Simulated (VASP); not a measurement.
# WS2 (R3m) in VASP: a series of runs

WS2 is run at these levels: PBE+D3(BJ); tasks: single point.

All numbers are computed with VASP 6.6.1; they aren't measurements. Logs are shortened: lines on timing, memory, paths and dates and some standing lists are left out, and cuts for length are marked.

### 1 The cell of the first run

Symmetry: R3m, No. 160, trigonal system. Conventional cell: a = 3.144 Å, b = 3.144 Å, c = 17.718 Å, α = 90.00°, β = 90.00°, γ = 120.00°. Within 3.2 Å of W (site symmetry 3m) lie 6 S at 2.40 Å and 6 W at 3.14 Å. S (site symmetry 3m) has 3 W at 2.40 Å and 10 S at 3.14 to 3.30 Å within 3.4 Å. Within 3.4 Å of S (site symmetry 3m) lie 3 W at 2.40 Å and 10 S at 3.14 to 3.30 Å.

### 2 Single point, PBE+D3(BJ) (16.85 Å³/atom)

INCAR

```
SYSTEM = WS2
ALGO = Normal ; EDIFF = 1E-6
ENCUT = 520 ; GGA = PE
ISIF = 2 ; ISMEAR = 0
IVDW = 12 ; LASPH = .True.
LCHARG = .False. ; LREAL = .False.
LWAVE = .False. ; NBANDS = 20
NELM = 60 ; PREC = Accurate
SIGMA = 0.02
```

KPOINTS

```
k-points
0
Gamma
  12 12 12
  0 0 0
```

POSCAR

```
WS2
1.0
    1.5720690597      0.9076344948      5.9060002260
   -1.5720690597      0.9076344948      5.9060002260
    0.0000000000     -1.8152689896      5.9060002260
W S
1 2
Direct
    0.0006420389      0.0006420389      0.0006420389
    0.2452444530      0.2452444530      0.2452444530
    0.4228135080      0.4228135080      0.4228135080
```

Potentials or basis: VASP PAW PBE potentials, release 64 (W_sv, S).

Command:

```bash
$ cat potpaw_PBE.64/W_sv/POTCAR potpaw_PBE.64/S/POTCAR > POTCAR
$ mpirun -np 1 vasp_std > vasp.out
```

OUTCAR:

```text
SYSTEM = WS2
   EDIFF = 1E-6
   ENCUT = 520
   GGA = PE
   ISIF = 2
   ISMEAR = 0
   IVDW = 12
   LASPH = .True.
   LREAL = .False.
   NELM = 60
   PREC = Accurate
 IVDW          = 12

 ion  position               nearest neighbor table
   1  0.001  0.001  0.001-   2 2.40   2 2.40   2 2.40   3 2.40   3 2.40   3 2.40
   2  0.245  0.245  0.245-   1 2.40   1 2.40   1 2.40
   3  0.423  0.423  0.423-   1 2.40   1 2.40   1 2.40

  LATTYP: Found a trigonal (rhomboedric) cell.
 ALAT       =     6.1786762477
 COS(alpha) =     0.8705260620

  Lattice vectors:

 A1 = (   1.5720690597,   0.9076344948,   5.9060002260)
 A2 = (  -1.5720690597,   0.9076344948,   5.9060002260)
 A3 = (   0.0000000000,  -1.8152689896,   5.9060002260)

Analysis of symmetry for initial positions (statically):
=====================================================================
 Subroutine PRICEL returns:
 Original cell was already a primitive cell.

 Routine SETGRP: Setting up the symmetry group for a
 trigonal (rhombohedral) supercell.

 Subroutine GETGRP returns: Found  6 space group operations
 (whereof  6 operations were pure point group operations)
 out of a pool of 12 trial point group operations.

The static configuration has the point symmetry C_3v.

Analysis of symmetry for dynamics (positions and initial velocities):
=====================================================================
 Subroutine PRICEL returns:
 Original cell was already a primitive cell.

 Routine SETGRP: Setting up the symmetry group for a
 trigonal (rhombohedral) supercell.

 Subroutine GETGRP returns: Found  6 space group operations
 (whereof  6 operations were pure point group operations)
 out of a pool of 12 trial point group operations.

The dynamic configuration has the point symmetry C_3v.

 Subroutine INISYM returns: Found  6 space group operations
 (whereof  6 operations are pure point group operations),
 and found     1 'primitive' translations

----------------------------------------------------------------------------------------

                                     Primitive cell

  volume of cell :      50.5624

  direct lattice vectors                    reciprocal lattice vectors
     1.572069060  0.907634495  5.906000226     0.318052185  0.183627515  0.056439777
    -1.572069060  0.907634495  5.906000226    -0.318052185  0.183627515  0.056439777
[... 85 lines left out ...]
   ENCUT  =  520.0 eV  38.22 Ry    6.18 a.u.  11.49 11.49 11.49*2*pi/ulx,y,z
   NELM   =     60;   NELMIN=  2; NELMDL= -5     # of ELM steps
   EDIFF  = 0.1E-05   stopping-criterion for ELM
   LREAL  =      F    real-space projection
   EDIFFG = 0.1E-04   stopping-criterion for IOM
   NSW    =      0    number of steps for IOM
   IBRION =     -1    ionic relax: 0-MD 1-quasi-New 2-CG
   NFREE  =      0    steps in history (QN), initial steepest desc. (CG)
   ISIF   =      2    stress and relaxation
   ISYM   =      2    0-nonsym 1-usesym 2-fastsym
   POTIM  = 0.5000    time-step for ionic-motion
   TEBEG  =    0.0;   TEEND  =   0.0 temperature during run
   PSTRESS=    0.0 pullay stress
   NELECT =      26.0000    total number of electrons
   NUPDOWN=      -1.0000    fix difference up-down
   EMIN   =  10.00;   EMAX   =-10.00  energy-range for DOS
   EFERMI =   0.00;   METHOD = LEGACY
   ISMEAR =     0;   SIGMA  =   0.02  broadening in eV -4-tet -1-fermi 0-gaus
   EFERMI_NEDOS =   21; number of points for ismear=-14 and -15
   IALGO  =     38    algorithm
   IMIX   =      4    mixing-type and parameters
     AMIX     =   0.40;   BMIX     =  1.00
     AMIX_MAG =   1.60;   BMIX_MAG =  1.00
  volume/ion in A,a.u.               =      16.85       113.74
  Fermi-wavevector in a.u.,A,eV,Ry     =   1.311566  2.478500 23.404817  1.720206
  Thomas-Fermi vector in A             =   2.442019
   LORBIT       =      0    0 simple, 1 ext, 2 COOP (PROOUT), +10 PAW based schemes
   GGA     = PE    functional components
   LHFCALC =     F    Hartree Fock is set to
   AEXX    =    0.0000 exact exchange contribution
   IVDW    =    12    specifies the selected vdW correction
   LEPSILON=     F    determine dielectric tensor
   LRPA    =     F    only Hartree local field effects (RPA)
 non-spin polarized calculation
 Gauss-broadening in eV      SIGMA  =   0.02
  energy-cutoff  :      520.00
  volume of cell :       50.56
 maximum number of plane-waves:      1378
 NGX is ok and might be reduce to    48

 number of electron      26.0000000 magnetization

 Free energy of the ion-electron system (eV)
  ---------------------------------------------------
  ext. energy  EPLUGINS =         0.00000000
  ---------------------------------------------------
  free energy    TOTEN  =       -23.53532081 eV

  energy without entropy =      -23.53532081  energy(sigma->0) =      -23.53532081

 E-fermi :   8.4256     XC(G=0): -11.3007

 val. band max:        8.3160498910   @ k =   0.5000   0.5000   0.5000
 cond. band min:       9.1349377477   @ k =  -0.1667   0.1667   0.0000
 fundamental gap:      0.8188878567
 Fermi energy:         8.4256164252

 k-point     1 :       0.0000    0.0000    0.0000
  band No.  band energies     occupation
      1     -66.4547      2.00000
      2     -30.7261      2.00000
      3     -30.5336      2.00000
      4     -30.5336      2.00000
      5      -7.6421      2.00000
      6      -5.4477      2.00000
[... 541 lines left out ...]
     19      16.3496      0.00000
     20      16.5215      0.00000

 [... further k-points ...]

------------------------ aborting loop because EDIFF is reached ----------------------------------------

 Edisp (eV)   -1.35467

 E8    (eV) :    -0.5698

  FORCE on cell =-STRESS in cart. coord.  units (eV):
  Direction    XX          YY          ZZ          XY          YZ          ZX
  --------------------------------------------------------------------------------------
  -------------------------------------------------------------------------------------
  Total       0.54694     0.54694     0.54866     0.00000     0.00000     0.00000
  in kB      17.33108    17.33108    17.38549     0.00000     0.00000     0.00000
  external pressure =       17.35 kB  Pullay stress =        0.00 kB

 VOLUME and BASIS-vectors are now :
 -----------------------------------------------------------------------------
  energy-cutoff  :      520.00
  volume of cell :       50.56
      direct lattice vectors                 reciprocal lattice vectors
     1.572069060  0.907634495  5.906000226     0.318052185  0.183627515  0.056439777
    -1.572069060  0.907634495  5.906000226    -0.318052185  0.183627515  0.056439777
     0.000000000 -1.815268990  5.906000226     0.000000000 -0.367255030  0.056439777

 POSITION                                       TOTAL-FORCE (eV/Angst)
 -----------------------------------------------------------------------------------
      0.00000      0.00000      0.01138         0.000000      0.000000     -0.000000
      0.00000      0.00000      4.34524         0.000000     -0.000000     -0.001213
      0.00000      0.00000      7.49141         0.000000      0.000000      0.001213
 -----------------------------------------------------------------------------------
    total drift:                                0.000000     -0.000000      0.000003

  FREE ENERGIE OF THE ION-ELECTRON SYSTEM (eV)
  ---------------------------------------------------
  free  energy   TOTEN  =       -24.8899917963 eV

  energy  without entropy=      -24.8899917963  energy(sigma->0) =      -24.88999180
```

stdout:

```text
POSCAR found type information on POSCAR W S
 POSCAR found :  2 types and       3 ions
 scaLAPACK will be used
 LDA part: xc-table for (Slater+PW92), standard interpolation
 POSCAR, INCAR and KPOINTS ok, starting setup
 FFT: planning ... GRIDC
 FFT: planning ... GRID_SOFT
 FFT: planning ... GRID
 WAVECAR not read
 entering main loop
```

Run time: 8.6 min. Hardware: 1 thread of Oxide Virtual Turin-like, shared host; peak memory 0.41 GiB.

Results:

```yaml
Free_energy: -24.8900 eV
Pressure: 1.7 GPa
Band_gap_on_the_k_mesh: 0.82 eV (least direct gap 1.96 eV)
Dispersion_energy_per_atom: -0.452 eV
```

Caveat: spin-orbit coupling is left out, which moves the levels of the heavy elements.

### 3 Single point, PBE+D3(BJ) (17.90 Å³/atom)

This run uses another cell than the first one, of 17.90 Å³/atom.

INCAR

```
ALGO = Normal
EDIFF = 1E-6
ENCUT = 520
GGA = PE
ISIF = 2
ISMEAR = 0
IVDW = 12
LASPH = T
LCHARG = F
LREAL = F
LWAVE = F
NBANDS = 20
NELM = 100
PREC = Accurate
SIGMA = 0.02
```

KPOINTS

```
k-points
0
Gamma
  12 12 12
```

POSCAR

```
WS2
1.0
    1.5834973948      0.9142326471      6.1811243967
   -1.5834973948      0.9142326471      6.1811243967
    0.0000000000     -1.8284652942      6.1811243967
W S
1 2
Direct
    0.0006630029      0.0006630029      0.0006630029
    0.2492297215      0.2492297215      0.2492297215
    0.4188072756      0.4188072756      0.4188072756
```

Potentials or basis: VASP PAW PBE potentials, release 64 (W_sv, S).

Command:

```bash
$ cat potpaw_PBE.64/W_sv/POTCAR potpaw_PBE.64/S/POTCAR > POTCAR
$ mpirun -np 1 vasp_std > vasp.out
```

Run time: 9 min. Hardware: 1 thread of Oxide Virtual Turin-like, shared host; peak memory 0.42 GiB.

Results (log left out):

```
Free energy                : -24.8928 eV
Pressure                   : -1.2 GPa
Band gap on the k mesh     : 1.04 eV (least direct gap 1.89 eV)
Dispersion energy per atom : -0.423 eV
```

Forces in eV/Å, atoms in the order of the input:
```
W    0.000  0.000  0.000
S    0.000  0.000 -0.002
S    0.000  0.000  0.002
```

Levels at points of the mesh, in eV from the valence-band top:
```
           k point  band 9  band 10  band 11  band 12  band 13  band 14  band 15  band 16  band 17  band 18
(0.00, 0.00, 0.00)   -3.46    -2.25    -2.25    -1.53    -1.20     2.22     2.22     2.49     2.49     4.70
(0.50, 0.00, 0.00)   -5.26    -4.09    -2.57    -1.79    -1.68     2.31     2.60     3.64     3.85     4.45
(0.50, 0.50, 0.00)   -4.95    -4.01    -3.15    -1.99    -1.52     2.27     2.75     3.21     4.34     4.97
(0.50, 0.50, 0.50)   -3.47    -3.47    -2.21    -2.21     0.00     2.30     2.30     2.36     2.36     4.94
```

Caveat: spin-orbit coupling is left out, which moves the levels of the heavy elements. A k mesh can miss the band edges.

(Part 1 of 2 ends here.)
